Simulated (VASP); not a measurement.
# In3S2 (P1) in VASP: single point with PBE

Aim: the single point of In3S2 with PBE.

Everything below comes from runs of VASP 6.6.1. Logs are shortened: lines on timing, memory, paths and dates and some standing lists are left out, and cuts for length are marked.

## Step 1: The cell of the first run

The typed cell holds 10 atoms: a = 5.441 Å, b = 6.387 Å, c = 10.239 Å, α = 74.40°, β = 75.19°, γ = 74.45°.

## Step 2: Single point, PBE

File INCAR:

```
SYSTEM = In3S2
PREC     = Accurate       ! precision mode
ENCUT    = 500            ! plane-wave cutoff, eV
EDIFF    = 1E-6           ! SCF threshold, eV
ISMEAR   = 0              ! smearing method
SIGMA    = 0.1            ! smearing width, eV
LREAL    = .False.        ! projectors in reciprocal space
LASPH    = .True.         ! aspherical terms in the spheres
NELM     = 120            ! most SCF steps
ALGO     = Normal         ! electronic algorithm
ISIF     = 2              ! what is computed and relaxed
LWAVE    = .False.        ! write WAVECAR
LCHARG   = .False.        ! write CHGCAR
GGA      = PE             ! functional
NBANDS   = 62             ! bands
GGA_COMPAT= .False.
```

File KPOINTS:

```
Automatic mesh
0
Gamma
  4 4 2
  0 0 0
```

File POSCAR:

```
In3S2
1.0
    5.4130225884      0.4794656850      0.2652824753
    1.1563932403      6.2790040723      0.1792193325
    1.9577258199      2.1606372844      9.8155019280
In S
6 4
Direct
    0.2221985939      0.3316369112      0.0306722796
    0.8530497138      0.7213828430      0.4605588209
    0.6537358657      0.1242206906      0.6763791614
    0.2555538484      0.8775479615      0.2283124925
    0.7669821804      0.8916594078      0.0516820173
    0.3272481027      0.9961812509      0.5512874106
    1.0076380273      0.7488611135      0.6775420992
    0.2483229510      0.7415381450      0.9958845047
    0.7047467600      0.2644611750      0.8761421343
    0.9605239568      0.3025105016      0.4515390794
```

Potentials or basis: VASP PAW PBE potentials, release 64 (In_d, S).

Run with:

```bash
cat potpaw_PBE.64/In_d/POTCAR potpaw_PBE.64/S/POTCAR > POTCAR
mpirun -np 1 vasp_std > vasp.out
```

OUTCAR:

```text
SYSTEM = In3S2
   PREC = Accurate
   ENCUT = 500
   EDIFF = 1E-6
   ISMEAR = 0
   LREAL = .False.
   LASPH = .True.
   NELM = 120
   ISIF = 2
   GGA = PE

 ion  position               nearest neighbor table
   1  0.222  0.332  0.031-   8 2.58   9 2.69   4 3.05   5 3.50   5 3.79
   2  0.853  0.721  0.461-  10 2.60   7 2.63   4 2.95   6 2.99   3 3.61   6 3.89
   3  0.654  0.124  0.676-   9 2.54   7 2.64  10 2.65   6 2.82   6 3.51   2 3.61   5 3.87
   4  0.256  0.878  0.228-   8 2.76   5 2.91   2 2.95   1 3.05   5 3.55   6 3.72
   5  0.767  0.892  0.052-   8 2.51   9 2.57   4 2.91   1 3.50   4 3.55   1 3.79   3 3.87
   6  0.327  0.996  0.551-   7 2.53  10 2.59   3 2.82   2 2.99   3 3.51   4 3.72   2 3.89
   7  0.008  0.749  0.678-   6 2.53   2 2.63   3 2.64
   8  0.248  0.742  0.996-   5 2.51   1 2.58   4 2.76
   9  0.705  0.264  0.876-   3 2.54   5 2.57   1 2.69
  10  0.961  0.303  0.452-   6 2.59   2 2.60   3 2.65

  LATTYP: Found a triclinic cell.
 ALAT       =     6.3871164883
 B/A-ratio  =     2.4055320088
 C/A-ratio  =     4.0181501271
 COS(alpha) =     0.0045146389
 COS(beta)  =     0.6555101064
 COS(gamma) =     0.7471244117

  Lattice vectors:

 A1 = (  -1.1563932403,  -6.2790040723,  -0.1792193325)
 A2 = (  -5.7680832491, -10.8768365452,   9.1917807877)
 A3 = (  -0.8152155320, -16.3998170284, -19.7241600457)

Analysis of symmetry for initial positions (statically):
=====================================================================
 Subroutine PRICEL returns:
 Original cell was already a primitive cell.

 Routine SETGRP: Setting up the symmetry group for a
 triclinic supercell.

 Subroutine GETGRP returns: Found  1 space group operations
 (whereof  1 operations were pure point group operations)
 out of a pool of  2 trial point group operations.

The static configuration has the point symmetry C_1 .

Analysis of symmetry for dynamics (positions and initial velocities):
=====================================================================
 Subroutine PRICEL returns:
 Original cell was already a primitive cell.

 Routine SETGRP: Setting up the symmetry group for a
 triclinic supercell.

 Subroutine GETGRP returns: Found  1 space group operations
 (whereof  1 operations were pure point group operations)
 out of a pool of  2 trial point group operations.

The dynamic configuration has the point symmetry C_1 .

 Subroutine INISYM returns: Found  1 space group operations
 (whereof  1 operations are pure point group operations),
 and found     1 'primitive' translations

----------------------------------------------------------------------------------------

                                     Primitive cell

  volume of cell :     323.6449

  direct lattice vectors                    reciprocal lattice vectors
     5.413022588  0.479465685  0.265282475     0.189233180 -0.033986998 -0.030261632
     1.156393240  6.279004072  0.179219332    -0.012770223  0.162561461 -0.033236788
     1.957725820  2.160637284  9.815501928    -0.004881215 -0.002049615  0.103304402

  length of vectors
     5.440687059  6.387116488 10.239390703     0.194628053  0.166415117  0.103439966

  position of ions in fractional coordinates (direct lattice)
     0.222198594  0.331636911  0.030672280
     0.853049714  0.721382843  0.460558821
     0.653735866  0.124220691  0.676379161
     0.255553848  0.877547961  0.228312493
     0.766982180  0.891659408  0.051682017
     0.327248103  0.996181251  0.551287411
     0.007638027  0.748861113  0.677542099
     0.248322951  0.741538145  0.995884505
     0.704746760  0.264461175  0.876142134
     0.960523957  0.302510502  0.451539079

  ion indices of the primitive-cell ions
   primitive index   ion index
                 1           1
                 2           2
                 3           3
                 4           4
                 5           5
                 6           6
                 7           7
                 8           8
                 9           9
                10          10

----------------------------------------------------------------------------------------

 KPOINTS: Automatic mesh

Automatic generation of k-mesh.
 Grid dimensions read from file:
 generate k-points for:    4    4    2

 Generating k-lattice:

  Cartesian coordinates                     Fractional coordinates (reciprocal lattice)
     0.047308295 -0.008496750 -0.007565408     0.250000000 -0.000000000  0.000000000
    -0.003192556  0.040640365 -0.008309197     0.000000000  0.250000000 -0.000000000
    -0.002440608 -0.001024808  0.051652201     0.000000000  0.000000000  0.500000000

  Length of vectors
     0.048657013  0.041603779  0.051719983

  Shift w.r.t. Gamma in fractional coordinates (k-lattice)
     0.000000000  0.000000000  0.000000000

 Subroutine IBZKPT returns following result:
 ===========================================

 Found     20 irreducible k-points:

 Following reciprocal coordinates:
            Coordinates               Weight
  0.000000  0.000000  0.000000      1.000000
  0.250000  0.000000  0.000000      2.000000
  0.500000  0.000000  0.000000      1.000000
 -0.000000  0.250000  0.000000      2.000000
  0.250000  0.250000 -0.000000      2.000000
  0.500000  0.250000 -0.000000      2.000000
[... 12 lines left out ...]
  0.250000  0.500000  0.500000      2.000000
  0.500000  0.500000  0.500000      1.000000
   k-points           NKPTS =     20   k-points in BZ     NKDIM =     20   number of bands    NBANDS=     62
   number of dos      NEDOS =    301   number of ions     NIONS =     10
   total plane-waves  NPLWV = 153600
   dimension x,y,z NGX =    40 NGY =   48 NGZ =   80
   dimension x,y,z NGXF=    80 NGYF=   96 NGZF=  160
   ions per type =               6   4
   NGX,Y,Z   is equivalent  to a cutoff of  12.22, 12.49, 12.99 a.u.
   NGXF,Y,Z  is equivalent  to a cutoff of  24.44, 24.99, 25.98 a.u.
 SYSTEM =  In3S2
   PREC   = accura    normal or accurate (medium, high low for compatibility)
   ISTART =      0    job   : 0-new  1-cont  2-samecut
   ICHARG =      2    charge: 1-file 2-atom 10-const
   ISPIN  =      1    spin polarized calculation?
   LNONCOLLINEAR =      F non collinear calculations
   LSORBIT =      F    spin-orbit coupling
   LASPH  =      T    aspherical Exc in radial PAW
   ENCUT  =  500.0 eV  36.75 Ry    6.06 a.u.   9.92 11.65 18.67*2*pi/ulx,y,z
   NELM   =    120;   NELMIN=  2; NELMDL= -5     # of ELM steps
   EDIFF  = 0.1E-05   stopping-criterion for ELM
   LREAL  =      F    real-space projection
   EDIFFG = 0.1E-04   stopping-criterion for IOM
   NSW    =      0    number of steps for IOM
   IBRION =     -1    ionic relax: 0-MD 1-quasi-New 2-CG
   NFREE  =      0    steps in history (QN), initial steepest desc. (CG)
   ISIF   =      2    stress and relaxation
   ISYM   =      2    0-nonsym 1-usesym 2-fastsym
   POTIM  = 0.5000    time-step for ionic-motion
   TEBEG  =    0.0;   TEEND  =   0.0 temperature during run
   PSTRESS=    0.0 pullay stress
   NELECT =     102.0000    total number of electrons
   NUPDOWN=      -1.0000    fix difference up-down
   EMIN   =  10.00;   EMAX   =-10.00  energy-range for DOS
   EFERMI =   0.00;   METHOD = LEGACY
   ISMEAR =     0;   SIGMA  =   0.10  broadening in eV -4-tet -1-fermi 0-gaus
   EFERMI_NEDOS =   21; number of points for ismear=-14 and -15
   IALGO  =     38    algorithm
   IMIX   =      4    mixing-type and parameters
     AMIX     =   0.40;   BMIX     =  1.00
     AMIX_MAG =   1.60;   BMIX_MAG =  1.00
  volume/ion in A,a.u.               =      32.36       218.41
  Fermi-wavevector in a.u.,A,eV,Ry     =   1.114086  2.105317 16.887377  1.241187
  Thomas-Fermi vector in A             =   2.250677
   LORBIT       =      0    0 simple, 1 ext, 2 COOP (PROOUT), +10 PAW based schemes
   GGA     = PE    functional components
   LHFCALC =     F    Hartree Fock is set to
   AEXX    =    0.0000 exact exchange contribution
   IVDW    =     0    specifies the selected vdW correction
   LEPSILON=     F    determine dielectric tensor
   LRPA    =     F    only Hartree local field effects (RPA)
 non-spin polarized calculation
 Gauss-broadening in eV      SIGMA  =   0.10
  energy-cutoff  :      500.00
  volume of cell :      323.64
 maximum number of plane-waves:      8252
   NGX = 19   NGY = 23   NGZ = 37

 number of electron     102.0000005 magnetization

 Free energy of the ion-electron system (eV)
  ---------------------------------------------------
  ext. energy  EPLUGINS =         0.00000000
  ---------------------------------------------------
  free energy    TOTEN  =       -34.34779069 eV

  energy without entropy =      -34.34777492  energy(sigma->0) =      -34.34778280

 E-fermi :   3.6692     XC(G=0):  -8.2225

 val. band max:        3.4155509868   @ k =  -0.0000   0.2500   0.0000
 cond. band min:       3.9029474209   @ k =   0.0000   0.0000   0.0000
 fundamental gap:      0.4873964341
 Fermi energy:         3.6691618316

 k-point     1 :       0.0000    0.0000    0.0000
  band No.  band energies     occupation
      1     -11.3529      2.00000
      2     -11.2447      2.00000
      3     -11.1661      2.00000
      4     -11.1590      2.00000
      5     -11.1260      2.00000
      6     -11.0985      2.00000
[... 54 lines left out ...]
     61       7.4721      0.00000
     62       7.8624      0.00000

 k-point     2 :       0.2500    0.0000    0.0000
  band No.  band energies     occupation
      1     -11.3592      2.00000
      2     -11.2496      2.00000
      3     -11.1701      2.00000
      4     -11.1359      2.00000
      5     -11.1046      2.00000
      6     -11.0952      2.00000
[... 54 lines left out ...]
     61       7.5273      0.00000
     62       7.8608      0.00000

 k-point     3 :       0.5000    0.0000    0.0000
  band No.  band energies     occupation
      1     -11.3596      2.00000
      2     -11.2562      2.00000
      3     -11.1763      2.00000
      4     -11.1157      2.00000
      5     -11.1068      2.00000
      6     -11.0909      2.00000
[... 1094 lines left out ...]
     61       7.5278      0.00000
     62       8.0534      0.00000

 k-point    20 :       0.5000    0.5000    0.5000
  band No.  band energies     occupation
      1     -11.3697      2.00000
      2     -11.2627      2.00000
      3     -11.1549      2.00000
      4     -11.1323      2.00000
      5     -11.1096      2.00000
      6     -11.0985      2.00000
[... 54 lines left out ...]
     61       7.7818      0.00000
     62       8.1579      0.00000

------------------------ aborting loop because EDIFF is reached ----------------------------------------

  FORCE on cell =-STRESS in cart. coord.  units (eV):
  Direction    XX          YY          ZZ          XY          YZ          ZX
  --------------------------------------------------------------------------------------
  -------------------------------------------------------------------------------------
  Total        0.3381129      0.0129712      0.0012573      0.2870159     -0.0418557      0.1116000
  in kB        1.6738001      0.0642128      0.0062244      1.4208488     -0.2072030      0.5524668
  external PRESSURE =       0.5814124 kB  Pullay stress =       0.0000000 kB

 VOLUME and BASIS-vectors are now :
 -----------------------------------------------------------------------------
  energy-cutoff  :      500.00
  volume of cell :      323.64
      direct lattice vectors                 reciprocal lattice vectors
     5.413022588  0.479465685  0.265282475     0.189233180 -0.033986998 -0.030261632
     1.156393240  6.279004072  0.179219332    -0.012770223  0.162561461 -0.033236788
     1.957725820  2.160637284  9.815501928    -0.004881215 -0.002049615  0.103304402

 POSITION                                       TOTAL-FORCE (eV/Angst)
 -----------------------------------------------------------------------------------
      1.64632      2.25516      0.41944        -0.007709      0.004604     -0.006368
      6.35343      5.93367      4.87620        -0.006641     -0.009703     -0.010342
      5.00650      2.55484      6.83469         0.009147     -0.005717      0.002598
      2.84508      6.12596      2.46607        -0.012514     -0.017697     -0.007651
      5.28398      6.07814      0.87055         0.008398      0.004484      0.002729
      4.00265      7.60306      5.67651        -0.016121     -0.006581      0.007773
      2.23376      6.16969      6.78665         0.020581     -0.015360      0.035556
      4.15136      6.92693      9.97388         0.003872      0.013558      0.015132
      5.83588      3.89148      8.83413        -0.010039     -0.002111     -0.032521
      6.43315      3.33562      4.74111         0.011025      0.034522     -0.006906
 -----------------------------------------------------------------------------------
    total drift:                                0.001965      0.000032     -0.000291

  FREE ENERGIE OF THE ION-ELECTRON SYSTEM (eV)
  ---------------------------------------------------
  free  energy   TOTEN  =       -34.3477906903 eV

  energy  without entropy=      -34.3477749186  energy(sigma->0) =      -34.34778280
```

It took 18 min on 1 thread of AMD EPYC, shared host; peak memory 0.49 GiB.

Results:

```
Free energy            : -34.3478 eV
Pressure               : 0.1 GPa
Largest force          : 0.044 eV/Å
Band gap on the k mesh : 0.49 eV (least direct gap 0.56 eV)
```

Forces on the atoms (eV/Å):
```
In  -0.008  0.005 -0.006
In  -0.007 -0.010 -0.010
In   0.009 -0.006  0.003
In  -0.013 -0.018 -0.008
In   0.008  0.004  0.003
In  -0.016 -0.007  0.008
S    0.021 -0.015  0.036
S    0.004  0.014  0.015
S   -0.010 -0.002 -0.033
S    0.011  0.035 -0.007
```

Caveat: spin-orbit coupling is left out, which moves the levels of the heavy elements.
